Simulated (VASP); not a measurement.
# W (Im-3m) in VASP: further runs

The runs below take W through relaxation of cell and atoms, single point, with PBE.

Program: VASP 6.6.1. These are calculated values, not measurements. Logs are shortened: lines on timing, memory, paths and dates and some standing lists are left out, and cuts for length are marked.

### Step 1. The cell of the first run

Symmetry: Im-3m, No. 229, cubic system. The conventional cell has a = 3.185 Å, b = 3.185 Å, c = 3.185 Å, α = 90.00°, β = 90.00°, γ = 90.00°. W (site symmetry m-3m) has 14 W at 2.76 to 3.19 Å within 3.6 Å.

### Step 2. Relaxation of cell and atoms, PBE

INCAR reads:

```
  PREC = Accurate
  ENCUT = 500
  EDIFF = 1E-7
  ISMEAR = 0
  SIGMA = 0.1
  LREAL = F
  LASPH = T
  NELM = 120
  ALGO = Normal
  ISIF = 3
  LWAVE = F
  LCHARG = F
  GGA = PE
  IBRION = 2
  NSW = 100
  EDIFFG = -0.002
  GGA_COMPAT = F
  NELMIN = 4
```

KPOINTS reads:

```
Automatic mesh
0
Gamma
  18 18 18
```

POSCAR reads:

```
W
1.0
   -1.5926102191      1.5926102191      1.5926102191
    1.5926102191     -1.5926102191      1.5926102191
    1.5926102191      1.5926102191     -1.5926102191
W
1
Direct
    0.0000000000      0.0000000000      0.0000000000
```

Potentials or basis: VASP PAW PBE potentials, release 64 (W_sv).

Command:

```bash
cat potpaw_PBE.64/W_sv/POTCAR > POTCAR
mpirun -np 1 vasp_std > vasp.out
```

OUTCAR:

```text
PREC = Accurate
   ENCUT = 500
   EDIFF = 1E-7
   ISMEAR = 0
   LREAL = F
   LASPH = T
   NELM = 120
   ISIF = 3
   GGA = PE
   IBRION = 2
   NSW = 100
   EDIFFG = -0.002
   NELMIN = 4

 ion  position               nearest neighbor table
   1  0.000  0.000  0.000-

  LATTYP: Found a body centered cubic cell.
 ALAT       =     3.1852204382

  Lattice vectors:

 A1 = (  -1.5926102191,   1.5926102191,   1.5926102191)
 A2 = (   1.5926102191,  -1.5926102191,   1.5926102191)
 A3 = (   1.5926102191,   1.5926102191,  -1.5926102191)

Analysis of symmetry for initial positions (statically):
=====================================================================
 Subroutine PRICEL returns:
 Original cell was already a primitive cell.

 Routine SETGRP: Setting up the symmetry group for a
 body centered cubic supercell.

 Subroutine GETGRP returns: Found 48 space group operations
 (whereof 48 operations were pure point group operations)
 out of a pool of 48 trial point group operations.

The static configuration has the point symmetry O_h .

Analysis of symmetry for dynamics (positions and initial velocities):
=====================================================================
 Subroutine PRICEL returns:
 Original cell was already a primitive cell.

 Routine SETGRP: Setting up the symmetry group for a
 body centered cubic supercell.

 Subroutine GETGRP returns: Found 48 space group operations
 (whereof 48 operations were pure point group operations)
 out of a pool of 48 trial point group operations.

The dynamic configuration has the point symmetry O_h .

 Subroutine INISYM returns: Found 48 space group operations
 (whereof 48 operations are pure point group operations),
 and found     1 'primitive' translations

----------------------------------------------------------------------------------------

                                     Primitive cell

  volume of cell :      16.1580

  direct lattice vectors                    reciprocal lattice vectors
    -1.592610219  1.592610219  1.592610219     0.000000000  0.313950014  0.313950014
     1.592610219 -1.592610219  1.592610219     0.313950014  0.000000000  0.313950014
     1.592610219  1.592610219 -1.592610219     0.313950014  0.313950014  0.000000000

  length of vectors
     2.758481816  2.758481816  2.758481816     0.443992367  0.443992367  0.443992367

  position of ions in fractional coordinates (direct lattice)
     0.000000000  0.000000000  0.000000000
[... 83 lines left out ...]
   ISYM   =      2    0-nonsym 1-usesym 2-fastsym
   POTIM  = 0.5000    time-step for ionic-motion
   TEBEG  =    0.0;   TEEND  =   0.0 temperature during run
   PSTRESS=    0.0 pullay stress
   NELECT =      14.0000    total number of electrons
   NUPDOWN=      -1.0000    fix difference up-down
   EMIN   =  10.00;   EMAX   =-10.00  energy-range for DOS
   EFERMI =   0.00;   METHOD = LEGACY
   ISMEAR =     0;   SIGMA  =   0.10  broadening in eV -4-tet -1-fermi 0-gaus
   EFERMI_NEDOS =   21; number of points for ismear=-14 and -15
   IALGO  =     38    algorithm
   IMIX   =      4    mixing-type and parameters
     AMIX     =   0.40;   BMIX     =  1.00
     AMIX_MAG =   1.60;   BMIX_MAG =  1.00
  volume/ion in A,a.u.               =      16.16       109.04
  Fermi-wavevector in a.u.,A,eV,Ry     =   1.560707  2.949308 33.141153  2.435806
  Thomas-Fermi vector in A             =   2.663879
   LORBIT       =      0    0 simple, 1 ext, 2 COOP (PROOUT), +10 PAW based schemes
   GGA     = PE    functional components
   LHFCALC =     F    Hartree Fock is set to
   AEXX    =    0.0000 exact exchange contribution
   IVDW    =     0    specifies the selected vdW correction
   LEPSILON=     F    determine dielectric tensor
   LRPA    =     F    only Hartree local field effects (RPA)
 conjugate gradient relaxation of ions
 non-spin polarized calculation
 Gauss-broadening in eV      SIGMA  =   0.10
  energy-cutoff  :      500.00
  volume of cell :       16.16
 maximum number of plane-waves:       426
   NGX =  9   NGY =  9   NGZ =  9

 number of electron      14.0000000 magnetization

 Free energy of the ion-electron system (eV)
  ---------------------------------------------------
  ext. energy  EPLUGINS =         0.00000000
  ---------------------------------------------------
  free energy    TOTEN  =       -12.95112726 eV

  energy without entropy =      -12.94754526  energy(sigma->0) =      -12.94933626

 E-fermi :  11.1673     XC(G=0): -13.5320

 val. band max:       11.1630869162   @ k =  -0.2778   0.3333   0.2222
 cond. band min:      11.1794846195   @ k =   0.5000   0.5000   0.2222
 fundamental gap:      0.0163977033
 Fermi energy:        11.1672622897

 k-point     1 :       0.0000    0.0000    0.0000
  band No.  band energies     occupation
      1     -63.0353      2.00000
      2     -26.6253      2.00000
      3     -26.6253      2.00000
      4     -26.6253      2.00000
      5       1.6373      2.00000
      6       9.9737      2.00000
      7       9.9737      2.00000
      8       9.9737      2.00000
      9      13.3868      0.00000
     10      13.3868      0.00000
     11      25.6412      0.00000
[... 309 lines left out ...]
 k-point    24 :       0.3889    0.1111    0.0000
  band No.  band energies     occupation
      1     -62.9122      2.00000
      2     -27.7594      2.00000
      3     -27.0520      2.00000
      4     -26.6848      2.00000
      5       5.4428      2.00000
      6       7.8406      2.00000
      7      10.5529      2.00000
      8      13.1525      0.00000
      9      14.4438      0.00000
     10      17.4308      0.00000
     11      21.8223      0.00000

 [... further k-points ...]

------------------------ aborting loop because EDIFF is reached ----------------------------------------

  FORCE on cell =-STRESS in cart. coord.  units (eV):
  Direction    XX          YY          ZZ          XY          YZ          ZX
  --------------------------------------------------------------------------------------
  -------------------------------------------------------------------------------------
  Total        0.0012919      0.0012919      0.0012919     -0.0000000     -0.0000000      0.0000000
  in kB        0.1281005      0.1281005      0.1281005     -0.0000000     -0.0000000      0.0000000
  external PRESSURE =       0.1281005 kB  Pullay stress =       0.0000000 kB

 VOLUME and BASIS-vectors are now :
 -----------------------------------------------------------------------------
  energy-cutoff  :      500.00
  volume of cell :       16.16
      direct lattice vectors                 reciprocal lattice vectors
    -1.592610219  1.592610219  1.592610219     0.000000000  0.313950014  0.313950014
     1.592610219 -1.592610219  1.592610219     0.313950014  0.000000000  0.313950014
     1.592610219  1.592610219 -1.592610219     0.313950014  0.313950014  0.000000000

 POSITION                                       TOTAL-FORCE (eV/Angst)
 -----------------------------------------------------------------------------------
      0.00000      0.00000      0.00000         0.000000      0.000000     -0.000000
 -----------------------------------------------------------------------------------
    total drift:                                0.000000      0.000000      0.000000

  FREE ENERGIE OF THE ION-ELECTRON SYSTEM (eV)
  ---------------------------------------------------
  free  energy   TOTEN  =       -12.9511272602 eV

  energy  without entropy=      -12.9475452550  energy(sigma->0) =      -12.94933626

 reached required accuracy - stopping structural energy minimisation
```

OSZICAR:

```text
N       E                     dE             d eps       ncg     rms          rms(c)
DAV:   1     0.741657949343E+02    0.74166E+02   -0.77969E+03  4298   0.141E+03
DAV:   2    -0.120891973955E+02   -0.86255E+02   -0.83304E+02  4614   0.327E+02
DAV:   3    -0.135767349476E+02   -0.14875E+01   -0.14710E+01  4920   0.426E+01
DAV:   4    -0.135846027635E+02   -0.78678E-02   -0.78668E-02  4626   0.338E+00
DAV:   5    -0.135846685911E+02   -0.65828E-04   -0.65828E-04  4806   0.311E-01    0.202E+01
DAV:   6    -0.130822183482E+02    0.50245E+00   -0.59911E-01  4542   0.103E+01    0.793E+00
DAV:   7    -0.129550424772E+02    0.12718E+00   -0.31317E-01  4761   0.697E+00    0.672E-01
DAV:   8    -0.129511983613E+02    0.38441E-02   -0.40316E-03  4389   0.963E-01    0.100E-01
DAV:   9    -0.129511312440E+02    0.67117E-04   -0.17832E-04  4865   0.172E-01    0.431E-02
DAV:  10    -0.129511270335E+02    0.42105E-05   -0.18450E-05  4662   0.620E-02    0.189E-03
DAV:  11    -0.129511273665E+02   -0.33296E-06   -0.21312E-07  4299   0.628E-03    0.555E-04
DAV:  12    -0.129511272481E+02    0.11840E-06   -0.61135E-09  2469   0.122E-03    0.540E-05
DAV:  13    -0.129511272602E+02   -0.12134E-07   -0.70280E-10  2247   0.412E-04
   1 F= -.12951127E+02 E0= -.12949336E+02  d E =-.129511E+02
```

CONTCAR:

```text
W
   1.00000000000000
    -1.5926102191000000    1.5926102191000000    1.5926102191000000
     1.5926102191000000   -1.5926102191000000    1.5926102191000000
     1.5926102191000000    1.5926102191000000   -1.5926102191000000
  W
     1
Direct
     0.0000000000000000    0.0000000000000000    0.0000000000000000

  0.00000000E+00  0.00000000E+00  0.00000000E+00
```

Wall time 31 s (1 thread of Intel Xeon 8481C, shared host); peak memory 0.15 GiB.

What came out:

```yaml
Free_energy: -12.9511 eV
Pressure_after_relaxing: 0.0 GPa
Band_gap_on_the_k_mesh: zero (bands 7 and 8 overlap by 6.23 eV)
```

Final structure:
```
W
1.0
    -1.59261    1.59261    1.59261
     1.59261   -1.59261    1.59261
     1.59261    1.59261   -1.59261
W
1
Direct
  0.00000 0.00000 0.00000
```

Levels at points of the mesh, in eV from the Fermi level:
```
           k point  band 5  band 6  band 7  band 8  band 9  band 10
(0.00, 0.00, 0.00)   -9.53   -1.19   -1.19   -1.19    2.22     2.22
(0.50, 0.00, 0.00)   -6.15   -3.47    0.61    2.10    3.06     5.99
(0.50, 0.50, 0.50)   -5.68   -5.68    5.03    5.03    5.03     8.10
```

Caveat: spin-orbit coupling is left out, which moves the levels of the heavy elements.

### Step 3. Single point, PBE

INCAR reads:

```
PREC = Accurate ; ENCUT = 500
EDIFF = 1E-6 ; ISMEAR = 0
SIGMA = 0.1 ; LREAL = False
LASPH = True ; NELM = 120
ALGO = Normal ; ISIF = 2
LWAVE = False ; LCHARG = False
GGA = PE ; NBANDS = 13
GGA_COMPAT = False
```

KPOINTS is that of step 2.

POSCAR reads:

```
W
1.0
   -1.5918580581      1.5918580581      1.5918580581
    1.5918580581     -1.5918580581      1.5918580581
    1.5918580581      1.5918580581     -1.5918580581
W
1
Direct
    0.0000000000      0.0000000000      0.0000000000
```

Potentials or basis: VASP PAW PBE potentials, release 64 (W_sv).

Command:

```bash
cat potpaw_PBE.64/W_sv/POTCAR > POTCAR
mpirun -np 1 vasp_std > vasp.out
```

Run time: 23 s. Hardware: 1 thread of Intel Xeon (Emerald Rapids), shared host; peak memory 0.15 GiB.

It converged, with:

| Property | Result |
| --- | --- |
| Free energy | -12.9511 eV |
| Pressure | 0.4 GPa |
| Band gap on the k mesh | zero (bands 7 and 8 overlap by 6.24 eV) |

Levels at points of the mesh, in eV from the Fermi level:
```
           k point  band 3  band 4  band 5  band 6  band 7  band 8  band 9  band 10  band 11  band 12
(0.00, 0.00, 0.00)  -37.79  -37.79   -9.54   -1.20   -1.20   -1.20    2.22     2.22    14.48    14.48
(0.50, 0.00, 0.00)  -38.19  -37.79   -6.16   -3.48    0.62    2.11    3.06     6.00    10.80    11.44
(0.50, 0.50, 0.50)  -38.64  -38.64   -5.69   -5.69    5.04    5.04    5.04     8.11     8.11     8.11
```

Caveat: spin-orbit coupling is left out, which moves the levels of the heavy elements.
